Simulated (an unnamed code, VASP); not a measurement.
# Two plane-wave programs on HfIn4SiO6

Contents of INCAR:

```
ALGO     = Normal         # electronic algorithm
EDIFF    = 1E-6           # SCF threshold, eV
EDIFFG   = -0.01          # ionic threshold
ENCUT    = 600            # plane-wave cutoff, eV
GGA      = RP             # functional
IBRION   = 2              # ionic algorithm
ISIF     = 3              # what is computed and relaxed
ISMEAR   = -1             # smearing method
LASPH    = True           # aspherical terms in the spheres
LCHARG   = False          # write CHGCAR
LREAL    = False          # projectors in reciprocal space
LWAVE    = False          # write WAVECAR
NELM     = 60             # most SCF steps
NSW      = 60             # ionic steps
PREC     = Accurate       # precision mode
SIGMA    = 0.05           # smearing width, eV
```

The input KPOINTS:

```
k-points
0
Gamma
  4 4 2
```

File POSCAR:

```
HfIn4SiO6
1.0
    5.2774300000      0.0000000000      0.0000000000
   -2.6387200000      4.5703900000      0.0000000000
    0.0000000000      0.0000000000     10.5590500000
Hf In Si O
1 4 1 6
Direct
    0.6666700000      0.3333300000      0.0000000000
    0.0000000000      0.0000000000      0.3044600000
    0.0000000000      0.0000000000      0.6955400000
    0.3333300000      0.6666700000      0.7891900000
    0.3333300000      0.6666700000      0.2108100000
    0.0000000000      0.0000000000      0.0000000000
    0.9730000000      0.7049600000      0.8997200000
    0.2950400000      0.0270000000      0.1002800000
    0.2950400000      0.2680400000      0.8997200000
    0.7319600000      0.7049600000      0.1002800000
    0.7319600000      0.0270000000      0.8997200000
    0.9730000000      0.2680400000      0.1002800000
```

input.yaml

```yaml
crystal:
  lattice:
    - [5.27743, 0.0, 0.0]
    - [-2.63872, 4.57039, 0.0]
    - [0.0, 0.0, 10.55905]
  atoms:
    - { symbol: Hf, position: [0.66667, 0.33333, 0.0] }
    - { symbol: In, position: [0.0, 0.0, 0.30446] }
    - { symbol: In, position: [0.0, 0.0, 0.69554] }
    - { symbol: In, position: [0.33333, 0.66667, 0.78919] }
    - { symbol: In, position: [0.33333, 0.66667, 0.21081] }
    - { symbol: Si, position: [0.0, 0.0, 0.0] }
    - { symbol: O, position: [0.973, 0.70496, 0.89972] }
    - { symbol: O, position: [0.29504, 0.027, 0.10028] }
    - { symbol: O, position: [0.29504, 0.26804, 0.89972] }
    - { symbol: O, position: [0.73196, 0.70496, 0.10028] }
    - { symbol: O, position: [0.73196, 0.027, 0.89972] }
    - { symbol: O, position: [0.973, 0.26804, 0.10028] }
hamiltonian:
  xc: rpbe
  pseudopotentials: { kind: paw }
kpoints:
  mp_grid: { grid: [4, 4, 2] }
scf:
  occupations: { method: fermi_dirac, width: 0.05 }
output:
  forces: true
  stress: true
  eigenvalues: true
relax:
  f_tol: 0.01
  max_steps: 40
  cell: { stress_tol: 0.05 }
```

Alike in both runs: task relaxation of cell and atoms; functional RPBE; k mesh 4 × 4 × 2; occupations fermi-dirac, width 0.05 eV; no spin polarisation.

```csv
,VASP,unnamed code
version,VASP 6.6.1,unnamed code
potentials or method,"VASP PAW PBE potentials, release 64 (Hf_pv, In_d, Si, O)",unnamed-code PAW
plane-wave cutoff (eV),600,420
valence electrons in the cell,102,118
```

VASP gave:

* gap on the k mesh at the Fermi level, each at its own relaxed structure (eV): 0.63
* relaxed volume (Å³/atom): 22.73
* relaxed length of the cell vector where the two differ most in proportion (Å): 11.135

Q: Estimate the unnamed code's values.

A: gap on the k mesh at the Fermi level, each at its own relaxed structure (eV): 0.78; relaxed volume (Å³/atom): 24.30; relaxed length of the cell vector where the two differ most in proportion (Å): 11.826.

VASP's potentials were made for PBE, not for RPBE. One of these differences is far larger than is usual between the two programs; its cause wasn't traced. VASP's potentials hold 102 valence electrons a cell and the unnamed code's 118, so a difference there can come from the potentials and not from the codes.

Spin-orbit coupling is off throughout. Noted on the unnamed code's run: the plane-wave basis is chosen anew once the cell has moved, so the energies of steps on either side of that aren't comparable.

Run times:

|  | VASP | unnamed code |
| --- | --- | --- |
| wall time | not given | 69 s |
| run on | 1 core | 8 threads |
| processor | Intel Xeon Platinum 8488C (Sapphire Rapids) | Arm Neoverse V2 |
| launch command | `mpirun -np 1 vasp_std > vasp.out` | `dft run input.yaml --threads 8 --pin off --max-ram 20480MiB --backend cpu --events-out ev --progress --plain --runs-dir out` |

Each time is that of a single run on a shared host, so it is rough. The unnamed code's time covers its whole relaxation, of 27 steps. The unnamed code was a development build. These times show the scale of the cost.
